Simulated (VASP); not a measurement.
# B3N (P6/mmm) in VASP: notebook

B3N is run at these levels: PBE; tasks: relaxation of cell and atoms, single point.

Everything below comes from runs of VASP 6.6.1. Logs are shortened: lines on timing, memory, paths and dates and some standing lists are left out, and cuts for length are marked.

## Step 1: The cell of the first run

The structure is hexagonal, space group P6/mmm (No. 191). Conventional cell: a = 3.850 Å, b = 3.850 Å, c = 3.056 Å, α = 90.00°, β = 90.00°, γ = 120.00°. B (site symmetry -6m2) has 6 B at 2.22 Å and 6 N at 2.70 Å within 2.9 Å. Within 2.0 Å of B (site symmetry 6/mmm) lie 2 N at 1.53 Å. N (site symmetry 6/mmm) has 2 B at 1.53 Å within 2.0 Å.

The cell was generated, and may not be a known phase.

## Step 2: Relaxation of cell and atoms, PBE

File INCAR:

```
  ALGO = Normal
  EDIFF = 1E-7
  EDIFFG = -0.08
  ENCUT = 600
  GGA = PE
  GGA_COMPAT = False
  IBRION = 2
  ISIF = 3
  ISMEAR = 0
  LASPH = True
  LCHARG = False
  LREAL = False
  LWAVE = False
  NELM = 120
  NELMIN = 4
  NSW = 36
  PREC = Accurate
  SIGMA = 0.2
```

File KPOINTS:

```
k-points
0
Gamma
  6 6 6
```

File POSCAR:

```
B3N
1.0
    3.8500415500      0.0000000000      0.0000000000
   -1.9250207700      3.3342337900      0.0000000000
    0.0000000000      0.0000000000      3.0560434200
B N
3 1
Direct
    0.3333333300      0.6666666700      0.0000000000
    0.6666666700      0.3333333300      0.0000000000
    0.0000000000      0.0000000000      0.0000000000
    0.0000000000      0.0000000000      0.5000000000
```

Potentials or basis: VASP PAW PBE potentials, release 64 (B, N).

Command:

```console
$ cat potpaw_PBE.64/B/POTCAR potpaw_PBE.64/N/POTCAR > POTCAR
$ mpirun -np 1 vasp_std > vasp.out
```

OUTCAR:

```text
EDIFF = 1E-7
   EDIFFG = -0.08
   ENCUT = 600
   GGA = PE
   IBRION = 2
   ISIF = 3
   ISMEAR = 0
   LASPH = True
   LREAL = False
   NELM = 120
   NELMIN = 4
   NSW = 36
   PREC = Accurate

 ion  position               nearest neighbor table
   1  0.333  0.667  0.000-
   2  0.667  0.333  0.000-
   3  0.000  0.000  0.000-   4 1.53   4 1.53
   4  0.000  0.000  0.500-   3 1.53   3 1.53

  LATTYP: Found a hexagonal cell.
 ALAT       =     3.8500415500
 C/A-ratio  =     0.7937689452

  Lattice vectors:

 A1 = (   3.8500415500,   0.0000000000,   0.0000000000)
 A2 = (  -1.9250207700,   3.3342337900,   0.0000000000)
 A3 = (   0.0000000000,   0.0000000000,   3.0560434200)

Analysis of symmetry for initial positions (statically):
=====================================================================
 Subroutine PRICEL returns:
 Original cell was already a primitive cell.

 Routine SETGRP: Setting up the symmetry group for a
 hexagonal supercell.

 Subroutine GETGRP returns: Found 24 space group operations
 (whereof 24 operations were pure point group operations)
 out of a pool of 24 trial point group operations.

The static configuration has the point symmetry D_6h.

Analysis of symmetry for dynamics (positions and initial velocities):
=====================================================================
 Subroutine PRICEL returns:
 Original cell was already a primitive cell.

 Routine SETGRP: Setting up the symmetry group for a
 hexagonal supercell.

 Subroutine GETGRP returns: Found 24 space group operations
 (whereof 24 operations were pure point group operations)
 out of a pool of 24 trial point group operations.

The dynamic configuration has the point symmetry D_6h.

 Subroutine INISYM returns: Found 24 space group operations
 (whereof 24 operations are pure point group operations),
 and found     1 'primitive' translations

----------------------------------------------------------------------------------------

                                     Primitive cell

  volume of cell :      39.2302

  direct lattice vectors                    reciprocal lattice vectors
     3.850041550  0.000000000  0.000000000     0.259737457  0.149959490  0.000000000
    -1.925020770  3.334233790  0.000000000     0.000000000  0.299918981  0.000000000
     0.000000000  0.000000000  3.056043420     0.000000000  0.000000000  0.327220482

  length of vectors
     3.850041550  3.850041549  3.056043420     0.299918981  0.299918981  0.327220482

  position of ions in fractional coordinates (direct lattice)
     0.333333330  0.666666670  0.000000000
     0.666666670  0.333333330  0.000000000
     0.000000000  0.000000000  0.000000000
     0.000000000  0.000000000  0.500000000

  ion indices of the primitive-cell ions
   primitive index   ion index
                 1           1
                 2           2
                 3           3
                 4           4

----------------------------------------------------------------------------------------

 KPOINTS: k-points

Automatic generation of k-mesh.
 Grid dimensions read from file:
 generate k-points for:    6    6    6

 Generating k-lattice:

  Cartesian coordinates                     Fractional coordinates (reciprocal lattice)
     0.043289576  0.024993248  0.000000000     0.166666667  0.000000000  0.000000000
     0.000000000  0.049986497  0.000000000     0.000000000  0.166666667  0.000000000
     0.000000000  0.000000000  0.054536747     0.000000000  0.000000000  0.166666667

  Length of vectors
     0.049986497  0.049986497  0.054536747

  Shift w.r.t. Gamma in fractional coordinates (k-lattice)
     0.000000000  0.000000000  0.000000000

 Subroutine IBZKPT returns following result:
 ===========================================

 Found     28 irreducible k-points:

 Following reciprocal coordinates:
            Coordinates               Weight
  0.000000  0.000000  0.000000      1.000000
  0.166667  0.000000  0.000000      6.000000
  0.333333  0.000000  0.000000      6.000000
  0.500000  0.000000  0.000000      3.000000
  0.166667  0.166667  0.000000      6.000000
  0.333333  0.166667  0.000000     12.000000
[... 16 lines left out ...]
  0.166667  0.000000  0.500000      6.000000
  0.333333  0.000000  0.500000      6.000000
 [... further k-points ...]
   k-points           NKPTS =     28   k-points in BZ     NKDIM =     28   number of bands    NBANDS=     11
   number of dos      NEDOS =    301   number of ions     NIONS =      4
   total plane-waves  NPLWV =  24576
   dimension x,y,z NGX =    32 NGY =   32 NGZ =   24
   dimension x,y,z NGXF=    64 NGYF=   64 NGZF=   48
   ions per type =               3   1
   NGX,Y,Z   is equivalent  to a cutoff of  13.82, 13.82, 13.06 a.u.
   NGXF,Y,Z  is equivalent  to a cutoff of  27.64, 27.64, 26.11 a.u.
 SYSTEM =  unknown system
   PREC   = accura    normal or accurate (medium, high low for compatibility)
   ISTART =      0    job   : 0-new  1-cont  2-samecut
   ICHARG =      2    charge: 1-file 2-atom 10-const
   ISPIN  =      1    spin polarized calculation?
   LNONCOLLINEAR =      F non collinear calculations
   LSORBIT =      F    spin-orbit coupling
   LASPH  =      T    aspherical Exc in radial PAW
   ENCUT  =  600.0 eV  44.10 Ry    6.64 a.u.   7.69  7.69  6.10*2*pi/ulx,y,z
   NELM   =    120;   NELMIN=  4; NELMDL= -5     # of ELM steps
   EDIFF  = 0.1E-06   stopping-criterion for ELM
   LREAL  =      F    real-space projection
   EDIFFG = -.8E-01   stopping-criterion for IOM
   NSW    =     36    number of steps for IOM
   IBRION =      2    ionic relax: 0-MD 1-quasi-New 2-CG
   NFREE  =      1    steps in history (QN), initial steepest desc. (CG)
   ISIF   =      3    stress and relaxation
   ISYM   =      2    0-nonsym 1-usesym 2-fastsym
   POTIM  = 0.5000    time-step for ionic-motion
   TEBEG  =    0.0;   TEEND  =   0.0 temperature during run
   PSTRESS=    0.0 pullay stress
   NELECT =      14.0000    total number of electrons
   NUPDOWN=      -1.0000    fix difference up-down
   EMIN   =  10.00;   EMAX   =-10.00  energy-range for DOS
   EFERMI =   0.00;   METHOD = LEGACY
   ISMEAR =     0;   SIGMA  =   0.20  broadening in eV -4-tet -1-fermi 0-gaus
   EFERMI_NEDOS =   21; number of points for ismear=-14 and -15
   IALGO  =     38    algorithm
   IMIX   =      4    mixing-type and parameters
     AMIX     =   0.40;   BMIX     =  1.00
     AMIX_MAG =   1.60;   BMIX_MAG =  1.00
  volume/ion in A,a.u.               =       9.81        66.18
  Fermi-wavevector in a.u.,A,eV,Ry     =   1.161209  2.194367 18.346192  1.348407
  Thomas-Fermi vector in A             =   2.297784
   LORBIT       =      0    0 simple, 1 ext, 2 COOP (PROOUT), +10 PAW based schemes
   GGA     = PE    functional components
   LHFCALC =     F    Hartree Fock is set to
   AEXX    =    0.0000 exact exchange contribution
   IVDW    =     0    specifies the selected vdW correction
   LEPSILON=     F    determine dielectric tensor
   LRPA    =     F    only Hartree local field effects (RPA)
 conjugate gradient relaxation of ions
 non-spin polarized calculation
 Gauss-broadening in eV      SIGMA  =   0.20
  energy-cutoff  :      600.00
  volume of cell :       39.23
 maximum number of plane-waves:      1339
 NGX is ok and might be reduce to    32

--------------------------------------- Ionic step        1  -------------------------------------------

 number of electron      14.0000000 magnetization

 Free energy of the ion-electron system (eV)
  ---------------------------------------------------
  ext. energy  EPLUGINS =         0.00000000
  ---------------------------------------------------
  free energy    TOTEN  =       -21.69774344 eV

  energy without entropy =      -21.67646517  energy(sigma->0) =      -21.68710430

------------------------ aborting loop because EDIFF is reached ----------------------------------------

  FORCE on cell =-STRESS in cart. coord.  units (eV):
  Direction    XX          YY          ZZ          XY          YZ          ZX
  --------------------------------------------------------------------------------------
  -------------------------------------------------------------------------------------
  Total       -7.0216798     -7.0216798     -8.0057287     -0.0000000      0.0000000      0.0000000
  in kB     -286.7679531   -286.7679535   -326.9568694     -0.0000004      0.0000000      0.0000000
  external PRESSURE =    -300.1642587 kB  Pullay stress =       0.0000000 kB
[... 95 lines left out ...]
  FREE ENERGIE OF THE ION-ELECTRON SYSTEM (eV)
  ---------------------------------------------------
  free  energy   TOTEN  =       -22.5815495489 eV

  energy  without entropy=      -22.5672660227  energy(sigma->0) =      -22.57440779

[... ionic steps 4 to 7 ...]

--------------------------------------- Ionic step        8  -------------------------------------------

 number of electron      14.0000000 magnetization

------------------------ aborting loop because EDIFF is reached ----------------------------------------
[... 71 lines left out ...]
--------------------------------------- Ionic step       10  -------------------------------------------

 number of electron      14.0000000 magnetization

 Free energy of the ion-electron system (eV)
  ---------------------------------------------------
  ext. energy  EPLUGINS =         0.00000000
  ---------------------------------------------------
  free energy    TOTEN  =       -23.19880731 eV

  energy without entropy =      -23.17887555  energy(sigma->0) =      -23.18884143

 E-fermi :   7.2587     XC(G=0): -11.9026

 val. band max:        7.1240967081   @ k =   0.0000   0.0000   0.3333
 cond. band min:       7.3522541805   @ k =   0.5000   0.0000   0.0000
 fundamental gap:      0.2281574724
 Fermi energy:         7.2586712022

 k-point     1 :       0.0000    0.0000    0.0000
  band No.  band energies     occupation
      1     -11.6036      2.00000
      2      -1.7483      2.00000
      3      -1.6327      2.00000
      4       2.0605      2.00000
      5       2.0605      2.00000
      6       4.2948      2.00000
      7       4.2948      2.00000
      8       9.1254      0.00000
      9       9.8165      0.00000
     10       9.8165      0.00000
     11      12.2401      0.00000
[... 309 lines left out ...]
 k-point    24 :       0.3333    0.0000    0.5000
  band No.  band energies     occupation
      1      -8.4904      2.00000
      2      -7.1334      2.00000
      3      -2.3470      2.00000
      4       0.3811      2.00000
      5       1.4320      2.00000
      6       4.7092      2.00000
      7       5.2046      2.00000
      8       8.6951      0.00000
      9      10.8733      0.00000
     10      11.3096      0.00000
     11      12.2897      0.00000

 [... further k-points ...]

------------------------ aborting loop because EDIFF is reached ----------------------------------------

  FORCE on cell =-STRESS in cart. coord.  units (eV):
  Direction    XX          YY          ZZ          XY          YZ          ZX
  --------------------------------------------------------------------------------------
  -------------------------------------------------------------------------------------
  Total        0.2580937      0.2580937      0.0512517      0.0000000      0.0000000      0.0000000
  in kB       14.4307522     14.4307522      2.8656305      0.0000000      0.0000000      0.0000000
  external PRESSURE =      10.5757116 kB  Pullay stress =       0.0000000 kB
[... 19 lines left out ...]
  FREE ENERGIE OF THE ION-ELECTRON SYSTEM (eV)
  ---------------------------------------------------
  free  energy   TOTEN  =       -23.1988073094 eV

  energy  without entropy=      -23.1788755546  energy(sigma->0) =      -23.18884143

 reached required accuracy - stopping structural energy minimisation
```

It took 79 s on 1 thread of Intel Xeon 8481C, shared host; peak memory 0.17 GiB.

Results:

| Quantity | Value |
| --- | --- |
| Free energy | -23.1988 eV |
| Relaxed volume | 7.16 Å³/atom |
| Relaxed cell | a = 3.209 Å, b = 3.209 Å, c = 3.214 Å, α = 90.00°, β = 90.00°, γ = 120.00° |
| Space group after relaxing (to 0.1 Å) | P6/mmm (No. 191) |
| Energy gained by relaxing | 375.3 meV/atom |
| Ionic steps | 10 |
| Pressure after relaxing | 1.1 GPa |
| Band gap on the k mesh | zero (bands 7 and 8 overlap by 1.85 eV) |

Step by step:
```csv
step,energy change (eV),largest force (eV/Å),pressure (GPa),volume (Å³)
1,0.0000,0.0000,-30.02,39.23
2,-0.8038,0.0000,13.17,29.69
3,-0.8838,0.0000,-0.78,31.48
4,-1.1698,0.0000,1.84,29.93
5,-1.0253,0.0000,41.42,25.00
6,-1.3625,0.0000,10.25,28.15
7,-1.3782,0.0000,18.18,27.08
8,-1.4825,0.0000,2.14,28.45
9,-1.4876,0.0000,4.70,28.19
10,-1.5011,0.0000,1.06,28.65
```

Final structure:
```
B N
1.0
     3.20863    0.00000    0.00000
    -1.60432    2.77876    0.00000
     0.00000    0.00000    3.21387
B N
3 1
Direct
  0.33333 0.66667 0.00000
  0.66667 0.33333 0.00000
  0.00000 0.00000 0.00000
  0.00000 0.00000 0.50000
```

Caveat: the volume moved by over 15 % at a fixed basis, so the end points are rough.

## Step 3: Single point, PBE

This run uses another cell than the first one, of 10.23 Å³/atom.

File INCAR:

```
PREC     = Accurate       # precision mode
ENCUT    = 600            # plane-wave cutoff, eV
EDIFF    = 1E-6           # SCF threshold, eV
ISMEAR   = 0              # smearing method
SIGMA    = 0.2            # smearing width, eV
LREAL    = False          # projectors in reciprocal space
LASPH    = True           # aspherical terms in the spheres
NELM     = 120            # most SCF steps
ALGO     = Normal         # electronic algorithm
ISIF     = 2              # what is computed and relaxed
LWAVE    = False          # write WAVECAR
LCHARG   = False          # write CHGCAR
GGA      = PE             # functional
NBANDS   = 15             # bands
GGA_COMPAT= False
```

File KPOINTS:

```
Automatic mesh
0
Gamma
  8 8 4
```

File POSCAR:

```
B3N
1.0
    3.1575144894     -0.0000000034      0.0000000000
   -1.5787572418      2.7344877623      0.0000000000
    0.0000000000      0.0000000000      4.7414481033
B N
3 1
Direct
    0.3333333333      0.6666666667      0.0000000000
    0.6666666667      0.3333333333      0.0000000000
    0.0000000000      0.0000000000      0.5000000000
    0.0000000000      0.0000000000      0.0000000000
```

Potentials or basis: VASP PAW PBE potentials, release 64 (B, N).

Command:

```console
$ cat potpaw_PBE.64/B/POTCAR potpaw_PBE.64/N/POTCAR > POTCAR
$ mpirun -np 1 vasp_std > vasp.out
```

Run time: 22 s. Hardware: 1 thread of Intel Xeon 8481C, shared host; peak memory 0.17 GiB.

It converged, with:

| Item | Value |
| --- | --- |
| Free energy | -17.9178 eV |
| Pressure | 0.1 GPa |
| Band gap on the k mesh | zero (bands 7 and 8 overlap by 3.28 eV) |

Stress tensor (GPa, compression positive):
```
 0.23  0.00  0.00
 0.00  0.23  0.00
 0.00  0.00 -0.13
```

Levels at points of the mesh, in eV from the Fermi level:
```csv
k point,band 3,band 4,band 5,band 6,band 7,band 8,band 9,band 10,band 11,band 12
"(0.00, 0.00, 0.00)",-6.43,-5.95,-5.95,-2.44,-1.99,-1.99,2.71,4.45,4.53,4.53
"(0.50, 0.00, 0.00)",-8.76,-5.07,-3.73,-2.60,-1.12,-1.01,3.32,3.76,5.12,5.40
"(0.00, 0.00, 0.50)",-5.93,-5.93,-2.91,-2.65,-1.98,-1.98,1.14,2.86,4.31,4.31
"(0.50, 0.00, 0.50)",-8.74,-6.33,-3.29,-2.72,-0.62,2.36,2.78,2.96,3.62,4.63
```

(Continued in part 2 of 2.)

The gap in the log of VASP goes by the Fermi energy; the results here count the filled bands.